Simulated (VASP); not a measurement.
# Co (Fd-3m) in VASP: further runs

Runs on Co. Level: r2SCAN. Tasks: single point.

Program: VASP 6.6.1. These are calculated values, not measurements. Logs are shortened: lines on timing, memory, paths and dates and some standing lists are left out, and cuts for length are marked.

### 1 The cell of the first run

The structure is cubic, space group Fd-3m (No. 227). The conventional cell has a = 4.788 Å, b = 4.788 Å, c = 4.788 Å, α = 90.00°, β = 90.00°, γ = 90.00°. Within 2.7 Å of Co (site symmetry -43m) lie 4 Co at 2.07 Å.

This isn't the form of Co at room conditions, which is hcp.

### 2 Single point, r2SCAN (13.72 Å³/atom)

Contents of POSCAR:

```
Co
1.0
    0.0000000000      2.3939351692      2.3939351692
    2.3939351692      0.0000000000      2.3939351692
    2.3939351692      2.3939351692      0.0000000000
Co
2
Direct
    0.1250000000      0.1250000000      0.1250000000
    0.8750000000      0.8750000000      0.8750000000
```

Contents of INCAR.step1:

```
SYSTEM = Co
  PREC = Accurate
  ENCUT = 520
  ISMEAR = -1
  SIGMA = 0.1
  LREAL = .FALSE.
  LASPH = .TRUE.
  NELM = 80
  NBANDS = 16
  GGA = PE
  ALGO = Normal
  EDIFF = 1E-4
  LWAVE = .TRUE.
  LCHARG = .FALSE.
```

Contents of INCAR.step2:

```
SYSTEM = Co
  PREC = Accurate
  ENCUT = 520
  EDIFF = 1E-6
  ISMEAR = -1
  SIGMA = 0.1
  LREAL = .FALSE.
  LASPH = .TRUE.
  NELM = 80
  ALGO = Normal
  ISIF = 2
  LWAVE = .FALSE.
  LCHARG = .FALSE.
  METAGGA = R2SCAN
  LMIXTAU = .TRUE.
  NBANDS = 16
  ISTART = 1
```

Contents of KPOINTS:

```
regular mesh
0
G
  13 13 13
  0 0 0
```

Potentials or basis: VASP PAW PBE potentials, release 64 (Co).

Launch:

```bash
cat potpaw_PBE.64/Co/POTCAR > POTCAR
cp INCAR.step1 INCAR
mpirun -np 1 vasp_std > vasp.out
cp INCAR.step2 INCAR
mpirun -np 1 vasp_std > vasp.out
```

OUTCAR:

```text
SYSTEM = Co
   PREC = Accurate
   ENCUT = 520
   EDIFF = 1E-6
   ISMEAR = -1
   LREAL = .FALSE.
   LASPH = .TRUE.
   NELM = 80
   ISIF = 2
   METAGGA = R2SCAN
   ISTART = 1

 ion  position               nearest neighbor table
   1  0.125  0.125  0.125-   2 2.07   2 2.07   2 2.07   2 2.07
   2  0.875  0.875  0.875-   1 2.07   1 2.07   1 2.07   1 2.07

  LATTYP: Found a face centered cubic cell.
 ALAT       =     4.7878703384

  Lattice vectors:

 A1 = (   0.0000000000,   2.3939351692,   2.3939351692)
 A2 = (   2.3939351692,   0.0000000000,   2.3939351692)
 A3 = (   2.3939351692,   2.3939351692,   0.0000000000)

Analysis of symmetry for initial positions (statically):
=====================================================================
 Subroutine PRICEL returns:
 Original cell was already a primitive cell.

 Routine SETGRP: Setting up the symmetry group for a
 face centered cubic supercell.

 Subroutine GETGRP returns: Found 48 space group operations
 (whereof 12 operations were pure point group operations)
 out of a pool of 48 trial point group operations.

The static configuration has the point symmetry D_3d.
 The point group associated with its full space group is O_h .

Analysis of symmetry for dynamics (positions and initial velocities):
=====================================================================
 Subroutine PRICEL returns:
 Original cell was already a primitive cell.

 Routine SETGRP: Setting up the symmetry group for a
 face centered cubic supercell.

 Subroutine GETGRP returns: Found 48 space group operations
 (whereof 12 operations were pure point group operations)
 out of a pool of 48 trial point group operations.

The dynamic configuration has the point symmetry D_3d.
 The point group associated with its full space group is O_h .

 Subroutine INISYM returns: Found 48 space group operations
 (whereof 12 operations are pure point group operations),
 and found     1 'primitive' translations

----------------------------------------------------------------------------------------

                                     Primitive cell

  volume of cell :      27.4389

  direct lattice vectors                    reciprocal lattice vectors
     0.000000000  2.393935169  2.393935169    -0.208861128  0.208861128  0.208861128
     2.393935169  0.000000000  2.393935169     0.208861128 -0.208861128  0.208861128
     2.393935169  2.393935169  0.000000000     0.208861128  0.208861128 -0.208861128

  length of vectors
     3.385535584  3.385535584  3.385535584     0.361758086  0.361758086  0.361758086

  position of ions in fractional coordinates (direct lattice)
     0.125000000  0.125000000  0.125000000
     0.875000000  0.875000000  0.875000000

  ion indices of the primitive-cell ions
   primitive index   ion index
                 1           1
                 2           2

----------------------------------------------------------------------------------------

 KPOINTS: regular mesh

Automatic generation of k-mesh.
 Grid dimensions read from file:
 generate k-points for:   13   13   13

 Generating k-lattice:

  Cartesian coordinates                     Fractional coordinates (reciprocal lattice)
    -0.016066241  0.016066241  0.016066241     0.076923077  0.000000000  0.000000000
     0.016066241 -0.016066241  0.016066241     0.000000000  0.076923077  0.000000000
     0.016066241  0.016066241 -0.016066241     0.000000000  0.000000000  0.076923077

  Length of vectors
     0.027827545  0.027827545  0.027827545

  Shift w.r.t. Gamma in fractional coordinates (k-lattice)
     0.000000000  0.000000000  0.000000000

 Subroutine IBZKPT returns following result:
 ===========================================

 Found     84 irreducible k-points:

 Following reciprocal coordinates:
            Coordinates               Weight
  0.000000  0.000000  0.000000      1.000000
  0.076923  0.000000  0.000000      8.000000
  0.153846  0.000000  0.000000      8.000000
  0.230769  0.000000  0.000000      8.000000
  0.307692  0.000000  0.000000      8.000000
  0.384615  0.000000  0.000000      8.000000
[... 16 lines left out ...]
  0.384615  0.153846  0.000000     24.000000
  0.461538  0.153846  0.000000     24.000000
 [... further k-points ...]
   k-points           NKPTS =     84   k-points in BZ     NKDIM =     84   number of bands    NBANDS=     16
   number of dos      NEDOS =    301   number of ions     NIONS =      2
   total plane-waves  NPLWV =  21952
   dimension x,y,z NGX =    28 NGY =   28 NGZ =   28
   dimension x,y,z NGXF=    56 NGYF=   56 NGZF=   56
   ions per type =               2
   NGX,Y,Z   is equivalent  to a cutoff of  13.75, 13.75, 13.75 a.u.
   NGXF,Y,Z  is equivalent  to a cutoff of  27.50, 27.50, 27.50 a.u.
 SYSTEM =  Co
   PREC   = accura    normal or accurate (medium, high low for compatibility)
   ISTART =      1    job   : 0-new  1-cont  2-samecut
   ICHARG =      0    charge: 1-file 2-atom 10-const
   ISPIN  =      1    spin polarized calculation?
   LNONCOLLINEAR =      F non collinear calculations
   LSORBIT =      F    spin-orbit coupling
   LASPH  =      T    aspherical Exc in radial PAW
   ENCUT  =  520.0 eV  38.22 Ry    6.18 a.u.   6.29  6.29  6.29*2*pi/ulx,y,z
   NELM   =     80;   NELMIN=  2; NELMDL=  0     # of ELM steps
   EDIFF  = 0.1E-05   stopping-criterion for ELM
   LREAL  =      F    real-space projection
   EDIFFG = 0.1E-04   stopping-criterion for IOM
   NSW    =      0    number of steps for IOM
   IBRION =     -1    ionic relax: 0-MD 1-quasi-New 2-CG
   NFREE  =      0    steps in history (QN), initial steepest desc. (CG)
   ISIF   =      2    stress and relaxation
   ISYM   =      2    0-nonsym 1-usesym 2-fastsym
   POTIM  = 0.5000    time-step for ionic-motion
   TEBEG  =    0.0;   TEEND  =   0.0 temperature during run
   PSTRESS=    0.0 pullay stress
   NELECT =      18.0000    total number of electrons
   NUPDOWN=      -1.0000    fix difference up-down
   EMIN   =  10.00;   EMAX   =-10.00  energy-range for DOS
   EFERMI =   0.00;   METHOD = LEGACY
   ISMEAR =    -1;   SIGMA  =   0.10  broadening in eV -4-tet -1-fermi 0-gaus
   EFERMI_NEDOS =   21; number of points for ismear=-14 and -15
   IALGO  =     38    algorithm
   IMIX   =      4    mixing-type and parameters
     AMIX     =   0.40;   BMIX     =  1.00
     AMIX_MAG =   1.60;   BMIX_MAG =  1.00
  volume/ion in A,a.u.               =      13.72        92.58
  Fermi-wavevector in a.u.,A,eV,Ry     =   1.422471  2.688080 27.530334  2.023422
  Thomas-Fermi vector in A             =   2.543171
   LORBIT       =      0    0 simple, 1 ext, 2 COOP (PROOUT), +10 PAW based schemes
   METAGGA = R2SCAN    functional components
   LHFCALC =     F    Hartree Fock is set to
   AEXX    =    0.0000 exact exchange contribution
   IVDW    =     0    specifies the selected vdW correction
   LEPSILON=     F    determine dielectric tensor
   LRPA    =     F    only Hartree local field effects (RPA)
 non-spin polarized calculation
  energy-cutoff  :      520.00
  volume of cell :       27.44
 maximum number of plane-waves:       751
 NGX is ok and might be reduce to    28
   NGX = 13   NGY = 13   NGZ = 13

 number of electron      18.0000008 magnetization

 Free energy of the ion-electron system (eV)
  ---------------------------------------------------
  ext. energy  EPLUGINS =         0.00000000
  ---------------------------------------------------
  free energy    TOTEN  =       -23.15376938 eV

  energy without entropy =      -23.02906299  energy(sigma->0) =      -23.09141619

 E-fermi :   7.1893     XC(G=0): -12.6027

 val. band max:        7.1858998681   @ k =   0.2308   0.1538   0.0000
 cond. band min:       7.1974637703   @ k =   0.4615   0.3077   0.0000
 fundamental gap:      0.0115639022
 Fermi energy:         7.1892647689

 k-point     1 :       0.0000    0.0000    0.0000
  band No.  band energies     occupation
      1      -0.4006      2.00000
      2       3.6553      2.00000
      3       3.6553      2.00000
      4       3.8801      2.00000
      5       3.8801      2.00000
      6       3.8801      2.00000
[... 8 lines left out ...]
     15      22.0145      0.00000
     16      22.0145      0.00000

 k-point     2 :       0.0769    0.0000    0.0000
  band No.  band energies     occupation
      1      -0.2713      2.00000
      2       3.5762      2.00000
      3       3.5762      2.00000
      4       3.8887      2.00000
      5       3.9915      2.00000
      6       3.9915      2.00000
[... 8 lines left out ...]
     15      22.9692      0.00000
     16      23.0956      0.00000

 k-point     3 :       0.1538    0.0000    0.0000
  band No.  band energies     occupation
      1       0.1094      2.00000
      2       3.4887      2.00000
      3       3.4887      2.00000
      4       3.9204      2.00000
      5       4.1570      2.00000
      6       4.1570      2.00000
[... 8 lines left out ...]
     15      22.5030      0.00000
     16      24.2741      0.00000

 k-point     4 :       0.2308    0.0000    0.0000
  band No.  band energies     occupation
      1       0.7156      2.00000
      2       3.4605      2.00000
      3       3.4605      2.00000
      4       3.9877      2.00000
      5       4.2591      2.00000
      6       4.2591      2.00000
[... 8 lines left out ...]
     15      21.9046      0.00000
     16      23.7312      0.00000

 k-point     5 :       0.3077    0.0000    0.0000
  band No.  band energies     occupation
      1       1.4912      2.00000
      2       3.5006      2.00000
      3       3.5006      2.00000
      4       4.0820      2.00000
      5       4.2444      2.00000
      6       4.2444      2.00000
[... 8 lines left out ...]
     15      21.4057      0.00000
     16      22.8991      0.00000

 k-point     6 :       0.3846    0.0000    0.0000
  band No.  band energies     occupation
      1       2.3227      2.00000
      2       3.6047      2.00000
      3       3.6047      2.00000
      4       4.0804      2.00000
      5       4.1238      2.00000
      6       4.1238      2.00000
[... 8 lines left out ...]
     15      21.0621      0.00000
     16      22.3194      0.00000

 k-point     7 :       0.4615    0.0000    0.0000
  band No.  band energies     occupation
      1       3.0053      2.00000
      2       3.7574      2.00000
      3       3.7574      2.00000
      4       3.8442      2.00000
      5       3.9498      2.00000
      6       3.9498      2.00000
[... 8 lines left out ...]
     15      20.8892      0.00000
     16      22.0258      0.00000

 k-point     8 :       0.0769    0.0769    0.0000
  band No.  band energies     occupation
      1      -0.2280      2.00000
      2       3.4546      2.00000
      3       3.7130      2.00000
      4       3.8941      2.00000
      5       3.8941      2.00000
      6       4.0947      2.00000
[... 8 lines left out ...]
     15      21.4568      0.00000
     16      23.8850      0.00000

 k-point     9 :       0.1538    0.0769    0.0000
  band No.  band energies     occupation
      1       0.0694      2.00000
      2       3.3396      2.00000
      3       3.6847      2.00000
      4       3.9147      2.00000
      5       4.0115      2.00000
      6       4.2551      2.00000
[... 8 lines left out ...]
     15      22.0374      0.00000
     16      22.5478      0.00000
[... 172 lines left out ...]
 k-point    19 :      -0.0769    0.0769    0.0000
  band No.  band energies     occupation
      1      -0.0580      2.00000
      2       3.4316      2.00000
      3       3.6109      2.00000
      4       3.9046      2.00000
      5       4.0238      2.00000
      6       4.1667      2.00000
[... 8 lines left out ...]
     15      22.3462      0.00000
     16      23.1502      0.00000

 k-point    20 :       0.1538    0.1538    0.0000
  band No.  band energies     occupation
      1       0.2818      2.00000
      2       3.1992      2.00000
      3       3.8824      2.00000
      4       3.9265      2.00000
      5       3.9265      2.00000
      6       4.3945      2.00000
[... 8 lines left out ...]
     15      20.5890      0.00000
     16      21.1579      0.00000

 k-point    21 :       0.2308    0.1538    0.0000
  band No.  band energies     occupation
      1       0.7321      2.00000
      2       3.1085      2.00000
      3       3.8672      2.00000
      4       3.9494      2.00000
      5       4.0664      2.00000
      6       4.5427      2.00000
[... 8 lines left out ...]
     15      20.1555      0.00000
     16      21.0655      0.00000

 k-point    22 :       0.3077    0.1538    0.0000
  band No.  band energies     occupation
      1       1.3802      2.00000
      2       3.0826      2.00000
      3       3.8800      2.00000
      4       3.9850      2.00000
      5       4.1355      2.00000
      6       4.6258      2.00000
[... 8 lines left out ...]
     15      19.7800      0.00000
     16      22.4279      0.00000

 k-point    23 :       0.3846    0.1538    0.0000
  band No.  band energies     occupation
      1       2.1374      2.00000
      2       3.1156      2.00000
      3       3.9229      2.00000
      4       4.0115      2.00000
      5       4.1120      2.00000
      6       4.5814      2.00000
[... 8 lines left out ...]
     15      19.5969      0.00000
     16      24.0204      0.00000

 k-point    24 :       0.4615    0.1538    0.0000
  band No.  band energies     occupation
      1       2.8391      2.00000
      2       3.1763      2.00000
      3       3.8643      2.00000
      4       3.9566      2.00000
      5       4.1512      2.00000
      6       4.5127      2.00000
[... 8 lines left out ...]
     15      19.5687      0.00000
     16      24.6340      0.00000

 [... further k-points ...]

------------------------ aborting loop because EDIFF is reached ----------------------------------------

  FORCE on cell =-STRESS in cart. coord.  units (eV):
  Direction    XX          YY          ZZ          XY          YZ          ZX
  --------------------------------------------------------------------------------------
  -------------------------------------------------------------------------------------
  Total        1.0230784      1.0230784      1.0230784      0.0000000      0.0000000      0.0000000
  in kB       59.7382315     59.7382315     59.7382315      0.0000000      0.0000000      0.0000000
  external PRESSURE =      59.7382315 kB  Pullay stress =       0.0000000 kB

 VOLUME and BASIS-vectors are now :
 -----------------------------------------------------------------------------
  energy-cutoff  :      520.00
  volume of cell :       27.44
      direct lattice vectors                 reciprocal lattice vectors
     0.000000000  2.393935169  2.393935169    -0.208861128  0.208861128  0.208861128
     2.393935169  0.000000000  2.393935169     0.208861128 -0.208861128  0.208861128
     2.393935169  2.393935169  0.000000000     0.208861128  0.208861128 -0.208861128

 POSITION                                       TOTAL-FORCE (eV/Angst)
 -----------------------------------------------------------------------------------
      0.59848      0.59848      0.59848         0.000000      0.000000      0.000000
      4.18939      4.18939      4.18939        -0.000000     -0.000000     -0.000000
 -----------------------------------------------------------------------------------
    total drift:                                0.000000      0.000000     -0.000000

  FREE ENERGIE OF THE ION-ELECTRON SYSTEM (eV)
  ---------------------------------------------------
  free  energy   TOTEN  =       -23.1537693812 eV

  energy  without entropy=      -23.0290629891  energy(sigma->0) =      -23.09141619
```

Wall time 89 s (1 thread of AMD EPYC 9R45 (Zen 5), shared host); peak memory 0.15 GiB.

Results:

- Free energy: -23.1538 eV
- Pressure: 6.0 GPa
- Band gap on the k mesh: zero (bands 9 and 10 overlap by 0.94 eV)

Caveat: the cell stands under pressure; the PAW data sets were made with another functional, which shifts forces and pressure a little; the run has no spin polarisation. Spin polarisation is off, so any magnetic state and its effect on volume and gap are missing.

(Part 1 of 2 ends here.)
